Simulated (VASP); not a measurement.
# BAs (Imm2) in VASP: relaxation of the atoms with LDA

Aim: the relaxation of the atoms of BAs with LDA.

Everything below comes from runs of VASP 6.6.1. Logs are shortened: lines on timing, memory, paths and dates and some standing lists are left out, and cuts for length are marked.

### Step 1. The cell of the first run

It takes space group Imm2 (No. 44, orthorhombic). The conventional cell has a = 3.313 Å, b = 3.347 Å, c = 4.744 Å, α = 90.00°, β = 90.00°, γ = 90.00°. B (site symmetry mm2) has 4 As at 2.04 to 2.05 Å within 2.7 Å. As (site symmetry mm2) has 4 B at 2.04 to 2.05 Å within 2.7 Å.

### Step 2. Relaxation of the atoms, LDA (strained cell)

The input, INCAR:

```
SYSTEM = BAs
PREC = Accurate
ENCUT = 450
EDIFF = 1E-7
ISMEAR = 0
SIGMA = 0.02
LREAL = .FALSE.
LASPH = .TRUE.
NELM = 120
ALGO = Normal
ISIF = 2
LWAVE = .FALSE.
LCHARG = .FALSE.
IBRION = 2
NSW = 60
EDIFFG = -0.002
GGA_COMPAT = .FALSE.
NELMIN = 4
```

The input, KPOINTS:

```
regular mesh
0
G
  8 8 8
  0 0 0
```

The input, POSCAR:

```
BAs
1.0
   -0.0120296725      2.3543578972      2.3719058193
    2.3543578972     -0.0120296725      2.3719058193
    2.3423282247      2.3423282247      0.0000000000
B As
1 1
Direct
   -0.0004915912     -0.0004915912      0.0004915912
    0.2504915912      0.2504915912      0.2495084088
```

Potentials or basis: VASP PAW LDA potentials, release 64 (B, As).

Launch:

```bash
cat potpaw_LDA.64/B/POTCAR potpaw_LDA.64/As/POTCAR > POTCAR
mpirun -np 1 vasp_std > vasp.out
```

OUTCAR:

```text
SYSTEM = BAs
   PREC = Accurate
   ENCUT = 450
   EDIFF = 1E-7
   ISMEAR = 0
   LREAL = .FALSE.
   LASPH = .TRUE.
   NELM = 120
   ISIF = 2
   IBRION = 2
   NSW = 60
   EDIFFG = -0.002
   NELMIN = 4

 ion  position               nearest neighbor table
   1  1.000  1.000  0.000-   2 2.04   2 2.04   2 2.05   2 2.05
   2  0.250  0.250  0.250-   1 2.04   1 2.04   1 2.05   1 2.05

  LATTYP: Found a body centered orthorhombic cell.
 ALAT       =     3.3125523429
 B/A-ratio  =     1.0102715515
 C/A-ratio  =     1.4320714505

  Lattice vectors:

 A1 = (   0.0120296725,  -2.3543578972,  -2.3719058193)
 A2 = (  -0.0120296725,   2.3543578972,  -2.3719058193)
 A3 = (   2.3543578972,  -0.0120296725,   2.3719058193)

Analysis of symmetry for initial positions (statically):
=====================================================================
 Subroutine PRICEL returns:
 Original cell was already a primitive cell.

 Routine SETGRP: Setting up the symmetry group for a
 body centered orthorhombic supercell.

 Subroutine GETGRP returns: Found  4 space group operations
 (whereof  4 operations were pure point group operations)
 out of a pool of  8 trial point group operations.

The static configuration has the point symmetry C_2v.

Analysis of symmetry for dynamics (positions and initial velocities):
=====================================================================
 Subroutine PRICEL returns:
 Original cell was already a primitive cell.

 Routine SETGRP: Setting up the symmetry group for a
 body centered orthorhombic supercell.

 Subroutine GETGRP returns: Found  4 space group operations
 (whereof  4 operations were pure point group operations)
 out of a pool of  8 trial point group operations.

The dynamic configuration has the point symmetry C_2v.

 Subroutine INISYM returns: Found  4 space group operations
 (whereof  4 operations are pure point group operations),
 and found     1 'primitive' translations

----------------------------------------------------------------------------------------

                                     Primitive cell

  volume of cell :      26.2943

  direct lattice vectors                    reciprocal lattice vectors
    -0.012029672  2.354357897  2.371905819    -0.211292523  0.211292523  0.210800950
     2.354357897 -0.012029672  2.371905819     0.211292523 -0.211292523  0.210800950
     2.342328225  2.342328225  0.000000000     0.213462825  0.213462825 -0.210800950

  length of vectors
     3.342017809  3.342017809  3.312552343     0.365685796  0.365685796  0.368198039

  position of ions in fractional coordinates (direct lattice)
     0.999508409  0.999508409  0.000491591
     0.250491591  0.250491591  0.249508409

  ion indices of the primitive-cell ions
   primitive index   ion index
                 1           1
                 2           2

----------------------------------------------------------------------------------------

 KPOINTS: regular mesh

Automatic generation of k-mesh.
 Grid dimensions read from file:
 generate k-points for:    8    8    8

 Generating k-lattice:

  Cartesian coordinates                     Fractional coordinates (reciprocal lattice)
    -0.026411565  0.026411565  0.026350119     0.125000000 -0.000000000  0.000000000
     0.026411565 -0.026411565  0.026350119    -0.000000000  0.125000000  0.000000000
     0.026682853  0.026682853 -0.026350119     0.000000000  0.000000000  0.125000000

  Length of vectors
     0.045710724  0.045710724  0.046024755

  Shift w.r.t. Gamma in fractional coordinates (k-lattice)
[... 56 lines left out ...]
   IBRION =      2    ionic relax: 0-MD 1-quasi-New 2-CG
   NFREE  =      1    steps in history (QN), initial steepest desc. (CG)
   ISIF   =      2    stress and relaxation
   ISYM   =      2    0-nonsym 1-usesym 2-fastsym
   POTIM  = 0.5000    time-step for ionic-motion
   TEBEG  =    0.0;   TEEND  =   0.0 temperature during run
   PSTRESS=    0.0 pullay stress
   NELECT =       8.0000    total number of electrons
   NUPDOWN=      -1.0000    fix difference up-down
   EMIN   =  10.00;   EMAX   =-10.00  energy-range for DOS
   EFERMI =   0.00;   METHOD = LEGACY
   ISMEAR =     0;   SIGMA  =   0.02  broadening in eV -4-tet -1-fermi 0-gaus
   EFERMI_NEDOS =   21; number of points for ismear=-14 and -15
   IALGO  =     38    algorithm
   IMIX   =      4    mixing-type and parameters
     AMIX     =   0.40;   BMIX     =  1.00
     AMIX_MAG =   1.60;   BMIX_MAG =  1.00
  volume/ion in A,a.u.               =      13.15        88.72
  Fermi-wavevector in a.u.,A,eV,Ry     =   1.101077  2.080734 16.495312  1.212371
  Thomas-Fermi vector in A             =   2.237499
   LORBIT       =      0    0 simple, 1 ext, 2 COOP (PROOUT), +10 PAW based schemes
   GGA     = CA    functional components
   LHFCALC =     F    Hartree Fock is set to
   AEXX    =    0.0000 exact exchange contribution
   IVDW    =     0    specifies the selected vdW correction
   LEPSILON=     F    determine dielectric tensor
   LRPA    =     F    only Hartree local field effects (RPA)
 conjugate gradient relaxation of ions
 non-spin polarized calculation
 Gauss-broadening in eV      SIGMA  =   0.02
  energy-cutoff  :      450.00
  volume of cell :       26.29
 maximum number of plane-waves:       588
   NGX = 11   NGY = 11   NGZ = 11

--------------------------------------- Ionic step        1  -------------------------------------------

 number of electron       8.0000001 magnetization

 Free energy of the ion-electron system (eV)
  ---------------------------------------------------
  ext. energy  EPLUGINS =         0.00000000
  ---------------------------------------------------
  free energy    TOTEN  =       -12.91921711 eV

  energy without entropy =      -12.91921711  energy(sigma->0) =      -12.91921711

------------------------ aborting loop because EDIFF is reached ----------------------------------------

  FORCE on cell =-STRESS in cart. coord.  units (eV):
  Direction    XX          YY          ZZ          XY          YZ          ZX
  --------------------------------------------------------------------------------------
  -------------------------------------------------------------------------------------
  Total        0.4391760      0.4391760      0.1725921      0.2702035      0.0000000      0.0000000
  in kB       26.7601266     26.7601266     10.5164834     16.4641952      0.0000000      0.0000000
  external PRESSURE =      21.3455789 kB  Pullay stress =       0.0000000 kB

 VOLUME and BASIS-vectors are now :
 -----------------------------------------------------------------------------
  energy-cutoff  :      450.00
  volume of cell :       26.29
      direct lattice vectors                 reciprocal lattice vectors
    -0.012029672  2.354357897  2.371905819    -0.211292523  0.211292523  0.210800950
     2.354357897 -0.012029672  2.371905819     0.211292523 -0.211292523  0.210800950
     2.342328225  2.342328225  0.000000000     0.213462825  0.213462825 -0.210800950

 POSITION                                       TOTAL-FORCE (eV/Angst)
 -----------------------------------------------------------------------------------
      2.34233      2.34233      4.74148         0.000000      0.000000     -0.002810
      1.17116      1.17116      1.18828        -0.000000     -0.000000      0.002810
 -----------------------------------------------------------------------------------
    total drift:                                0.000000      0.000000     -0.000245

  FREE ENERGIE OF THE ION-ELECTRON SYSTEM (eV)
  ---------------------------------------------------
  free  energy   TOTEN  =       -12.9192171100 eV

  energy  without entropy=      -12.9192171100  energy(sigma->0) =      -12.91921711

--------------------------------------- Ionic step        2  -------------------------------------------

 number of electron       8.0000001 magnetization

 Free energy of the ion-electron system (eV)
  ---------------------------------------------------
  ext. energy  EPLUGINS =         0.00000000
  ---------------------------------------------------
  free energy    TOTEN  =       -12.91921726 eV

  energy without entropy =      -12.91921726  energy(sigma->0) =      -12.91921726

 E-fermi :   6.7365     XC(G=0): -10.9334

 val. band max:        6.6417840912   @ k =   0.0000   0.0000   0.0000
 cond. band min:       7.6421098028   @ k =   0.3750  -0.0000   0.3750
 fundamental gap:      1.0003257116
 Fermi energy:         6.7364611007

 k-point     1 :       0.0000    0.0000    0.0000
  band No.  band energies     occupation
      1      -9.1384      2.00000
      2       6.5173      2.00000
      3       6.5450      2.00000
      4       6.6418      2.00000
      5       9.7700      0.00000
      6       9.8868      0.00000
      7       9.9279      0.00000
      8      11.7316      0.00000
[... 243 lines left out ...]
 k-point    24 :       0.2500   -0.0000    0.1250
  band No.  band energies     occupation
      1      -8.1862      2.00000
      2       2.5182      2.00000
      3       4.5796      2.00000
      4       4.9352      2.00000
      5       9.3934      0.00000
      6      11.7535      0.00000
      7      12.5173      0.00000
      8      13.1302      0.00000

 [... further k-points ...]

------------------------ aborting loop because EDIFF is reached ----------------------------------------

  FORCE on cell =-STRESS in cart. coord.  units (eV):
  Direction    XX          YY          ZZ          XY          YZ          ZX
  --------------------------------------------------------------------------------------
  -------------------------------------------------------------------------------------
  Total        0.4392693      0.4392693      0.1726310      0.2679116      0.0000000      0.0000000
  in kB       26.7658088     26.7658088     10.5188534     16.3245424      0.0000000      0.0000000
  external PRESSURE =      21.3501570 kB  Pullay stress =       0.0000000 kB

 VOLUME and BASIS-vectors are now :
 -----------------------------------------------------------------------------
  energy-cutoff  :      450.00
  volume of cell :       26.29
      direct lattice vectors                 reciprocal lattice vectors
    -0.012029672  2.354357897  2.371905819    -0.211292523  0.211292523  0.210800950
     2.354357897 -0.012029672  2.371905819     0.211292523 -0.211292523  0.210800950
     2.342328225  2.342328225  0.000000000     0.213462825  0.213462825 -0.210800950

 POSITION                                       TOTAL-FORCE (eV/Angst)
 -----------------------------------------------------------------------------------
      2.34233      2.34233      4.74134        -0.000000     -0.000000      0.001953
      1.17116      1.17116      1.18842         0.000000      0.000000     -0.001953
 -----------------------------------------------------------------------------------
    total drift:                                0.000000      0.000000     -0.000227

  FREE ENERGIE OF THE ION-ELECTRON SYSTEM (eV)
  ---------------------------------------------------
  free  energy   TOTEN  =       -12.9192172628 eV

  energy  without entropy=      -12.9192172628  energy(sigma->0) =      -12.91921726

 reached required accuracy - stopping structural energy minimisation
```

Run time: 13 s. Hardware: 1 thread of Intel Xeon (Emerald Rapids), shared host; peak memory 0.14 GiB.

What came out:

| Property | Result |
| --- | --- |
| Free energy | -12.9192 eV |
| Energy gained by relaxing | 0.0 meV/atom |
| Ionic steps | 2 |
| Pressure after relaxing | 2.1 GPa |
| Band gap on the k mesh | 1.00 eV (least direct gap 3.13 eV) |

Final structure:
```cif
data_structure
_symmetry_space_group_name_H-M 'P 1'
_symmetry_Int_Tables_number 1
_cell_length_a 3.3420
_cell_length_b 3.3420
_cell_length_c 3.3126
_cell_angle_alpha 60.291
_cell_angle_beta 60.291
_cell_angle_gamma 60.090
_cell_volume 26.29
loop_
_atom_site_label
_atom_site_type_symbol
_atom_site_fract_x
_atom_site_fract_y
_atom_site_fract_z
_atom_site_occupancy
B1 B 0.99948 0.99948 0.00052 1
As1 As 0.25052 0.25052 0.24948 1
```

Caveat: the cell differs from its parent crystal (strained cell).
